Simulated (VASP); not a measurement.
# Li (Im-3m) in VASP: relaxation of cell and atoms with PBEsol

Aim: the relaxation of cell and atoms of Li with PBEsol.

All numbers are computed with VASP 6.6.1; they aren't measurements. Logs are shortened: lines on timing, memory, paths and dates and some standing lists are left out, and cuts for length are marked.

**1. The cell of the first run**

Symmetry: Im-3m, No. 229, cubic system. Conventional cell: a = 3.510 Å, b = 3.510 Å, c = 3.510 Å, α = 90.00°, β = 90.00°, γ = 90.00°. Li (site symmetry m-3m) has 14 Li at 3.04 to 3.51 Å within 4.0 Å.

**2. Relaxation of cell and atoms, PBEsol, collinear spin, zero start**

The input, INCAR:

```
SYSTEM = Li
PREC = Accurate
ENCUT = 750
EDIFF = 1E-7
ISMEAR = 0
SIGMA = 0.05
LREAL = .FALSE.
LASPH = .TRUE.
NELM = 200
ALGO = Normal
ISIF = 3
LWAVE = .FALSE.
LCHARG = .FALSE.
ISPIN = 2
MAGMOM = 0 0
LORBIT = 11
GGA = PS
IBRION = 2
NSW = 80
EDIFFG = -0.03
GGA_COMPAT = .FALSE.
NELMIN = 4
```

The input, KPOINTS:

```
Automatic mesh
0
G
  6 6 6
  0 0 0
```

The input, POSCAR:

```
Li
1.0
    3.5100000000      0.0000000000      0.0000000000
    0.0000000000      3.5100000000      0.0000000000
    0.0000000000      0.0000000000      3.5100000000
Li
2
Direct
    0.0000000000      0.0000000000      0.0000000000
    0.5000000000      0.5000000000      0.5000000000
```

Potentials or basis: VASP PAW PBE potentials, release 64 (Li_sv).

Started as:

```bash
$ cat potpaw_PBE.64/Li_sv/POTCAR > POTCAR
$ mpirun -np 1 vasp_std > vasp.out
```

OUTCAR:

```text
SYSTEM = Li
   PREC = Accurate
   ENCUT = 750
   EDIFF = 1E-7
   ISMEAR = 0
   LREAL = .FALSE.
   LASPH = .TRUE.
   NELM = 200
   ISIF = 3
   ISPIN = 2
   LORBIT = 11
   GGA = PS
   IBRION = 2
   NSW = 80
   EDIFFG = -0.03
   NELMIN = 4

 ion  position               nearest neighbor table
   1  0.000  0.000  0.000-
   2  0.500  0.500  0.500-

  LATTYP: Found a simple cubic cell.
 ALAT       =     3.5100000000

  Lattice vectors:

 A1 = (   3.5100000000,   0.0000000000,   0.0000000000)
 A2 = (   0.0000000000,   3.5100000000,   0.0000000000)
 A3 = (   0.0000000000,   0.0000000000,   3.5100000000)

Analysis of symmetry for initial positions (statically):
=====================================================================
 Subroutine PRICEL returns following result:

  LATTYP: Found a body centered cubic cell.
 ALAT       =     3.5100000000
[... 12 lines left out ...]
 Subroutine GETGRP returns: Found 48 space group operations
 (whereof 48 operations were pure point group operations)
 out of a pool of 48 trial point group operations.

The static configuration has the point symmetry O_h .

Analysis of symmetry for dynamics (positions and initial velocities):
=====================================================================
 Subroutine PRICEL returns following result:

  LATTYP: Found a body centered cubic cell.
 ALAT       =     3.5100000000
[... 12 lines left out ...]
 Subroutine GETGRP returns: Found 48 space group operations
 (whereof 48 operations were pure point group operations)
 out of a pool of 48 trial point group operations.

The dynamic configuration has the point symmetry O_h .

Analysis of structural, dynamic, and magnetic symmetry:
=====================================================================
 Subroutine PRICEL returns following result:

  LATTYP: Found a body centered cubic cell.
 ALAT       =     3.5100000000
[... 12 lines left out ...]
 Subroutine GETGRP returns: Found 48 space group operations
 (whereof 48 operations were pure point group operations)
 out of a pool of 48 trial point group operations.

The overall configuration has the point symmetry O_h .

 Subroutine INISYM returns: Found 48 space group operations
 (whereof 48 operations are pure point group operations),
 and found     2 'primitive' translations

----------------------------------------------------------------------------------------

                                     Primitive cell

  volume of cell :      21.6218

  direct lattice vectors                    reciprocal lattice vectors
     1.755000000  1.755000000 -1.755000000     0.284900285  0.284900285  0.000000000
    -1.755000000  1.755000000  1.755000000    -0.000000000  0.284900285  0.284900285
[... 103 lines left out ...]
   GGA     = PS    functional components
   LHFCALC =     F    Hartree Fock is set to
   AEXX    =    0.0000 exact exchange contribution
   IVDW    =     0    specifies the selected vdW correction
   LEPSILON=     F    determine dielectric tensor
   LRPA    =     F    only Hartree local field effects (RPA)
 conjugate gradient relaxation of ions
 spin polarized calculation
 Gauss-broadening in eV      SIGMA  =   0.05
  energy-cutoff  :      750.00
  volume of cell :       43.24
 maximum number of plane-waves:      2040
 NGX is ok and might be reduce to    32

--------------------------------------- Ionic step        1  -------------------------------------------

 number of electron       5.9999997 magnetization       0.0000718

 Free energy of the ion-electron system (eV)
  ---------------------------------------------------
  ext. energy  EPLUGINS =         0.00000000
  ---------------------------------------------------
  free energy    TOTEN  =        -3.92649223 eV

  energy without entropy =       -3.92128864  energy(sigma->0) =       -3.92389043

------------------------ aborting loop because EDIFF is reached ----------------------------------------

  FORCE on cell =-STRESS in cart. coord.  units (eV):
  Direction    XX          YY          ZZ          XY          YZ          ZX
  --------------------------------------------------------------------------------------
  -------------------------------------------------------------------------------------
  Total       -0.2532791     -0.2532791     -0.2532791     -0.0000000     -0.0000000      0.0000000
  in kB       -9.3840123     -9.3840123     -9.3840123     -0.0000000     -0.0000000      0.0000000
  external PRESSURE =      -9.3840123 kB  Pullay stress =       0.0000000 kB
[... 61 lines left out ...]
--------------------------------------- Ionic step        3  -------------------------------------------

 number of electron       6.0000007 magnetization      -0.0002287

 Free energy of the ion-electron system (eV)
  ---------------------------------------------------
  ext. energy  EPLUGINS =         0.00000000
  ---------------------------------------------------
  free energy    TOTEN  =        -3.93569141 eV

  energy without entropy =       -3.93048784  energy(sigma->0) =       -3.93308962

 E-fermi :   0.6231     XC(G=0):  -7.0090

 val. band max:        0.3507299821   @ k =   0.5000   0.3333   0.0000
 cond. band min:       0.6446044568   @ k =   0.5000   0.3333   0.1667
 fundamental gap:      0.2938744748
 Fermi energy:         0.6231441911

 spin component 1

 k-point     1 :       0.0000    0.0000    0.0000
  band No.  band energies     occupation
      1     -45.2941      1.00000
      2     -45.2602      1.00000
      3      -2.9459      1.00000
      4       6.1292      0.00000
      5       6.1292      0.00000
      6       6.1292      0.00000
      7       8.3659      0.00000
[... 181 lines left out ...]
 k-point    20 :       0.5000    0.5000    0.5000
  band No.  band energies     occupation
      1     -45.2723      1.00000
      2     -45.2723      1.00000
      3       3.9918      0.00000
      4       3.9918      0.00000
      5       3.9918      0.00000
      6       3.9918      0.00000
      7       3.9918      0.00000
 Fermi energy:         0.6231441911

 spin component 2

 k-point     1 :       0.0000    0.0000    0.0000
  band No.  band energies     occupation
      1     -45.2941      1.00000
      2     -45.2602      1.00000
      3      -2.9462      1.00000
      4       6.1290      0.00000
      5       6.1290      0.00000
      6       6.1290      0.00000
      7       8.3656      0.00000
[... 217 lines left out ...]
  FREE ENERGIE OF THE ION-ELECTRON SYSTEM (eV)
  ---------------------------------------------------
  free  energy   TOTEN  =        -3.9356914081 eV

  energy  without entropy=       -3.9304878355  energy(sigma->0) =       -3.93308962

 reached required accuracy - stopping structural energy minimisation

 total charge

# of ion       s       p       d       tot
------------------------------------------
    1        2.033   0.045   0.000   2.078
    2        2.033   0.045   0.000   2.078
--------------------------------------------------
tot          4.066   0.090   0.000   4.156

 magnetization (x)

# of ion       s       p       d       tot
------------------------------------------
    1       -0.000  -0.000   0.000  -0.000
    2       -0.000  -0.000   0.000  -0.000
--------------------------------------------------
tot         -0.000  -0.000   0.000  -0.000
```

It took 30 s on 1 thread of Intel Xeon (Emerald Rapids), shared host; peak memory 0.19 GiB.

What came out:

| Property | Result |
| --- | --- |
| Free energy | -3.9357 eV |
| Relaxed volume | 20.34 Å³/atom |
| Relaxed cell | a = 3.439 Å, b = 3.439 Å, c = 3.439 Å, α = 90.00°, β = 90.00°, γ = 90.00° |
| Space group after relaxing (to 0.1 Å) | Im-3m (No. 229) |
| Energy gained by relaxing | 4.6 meV/atom |
| Ionic steps | 3 |
| Pressure after relaxing | -0.2 GPa |
| Band gap on the k mesh | zero (filled and empty bands overlap) |
| Net moment | 0.00 μB per cell |
| Valence electrons inside the program's atomic spheres | Li 2.08 |

Step by step:
| step | energy change (eV) | largest force (eV/Å) | pressure (GPa) | volume (Å³) |
| --- | --- | --- | --- | --- |
| 1 | 0.0000 | 0.0000 | -0.94 | 43.24 |
| 2 | -0.0041 | 0.0000 | -0.73 | 42.46 |
| 3 | -0.0092 | 0.0000 | -0.17 | 40.69 |

Final structure:
```
Li
1.0
     3.43937    0.00000    0.00000
     0.00000    3.43937    0.00000
     0.00000    0.00000    3.43937
Li
2
Direct
  0.00000 0.00000 0.00000
  0.50000 0.50000 0.50000
```

Caveat: the PAW data sets were made with another functional, which shifts forces and pressure a little.

The gap in the log of VASP goes by the Fermi energy; the results here count the filled bands.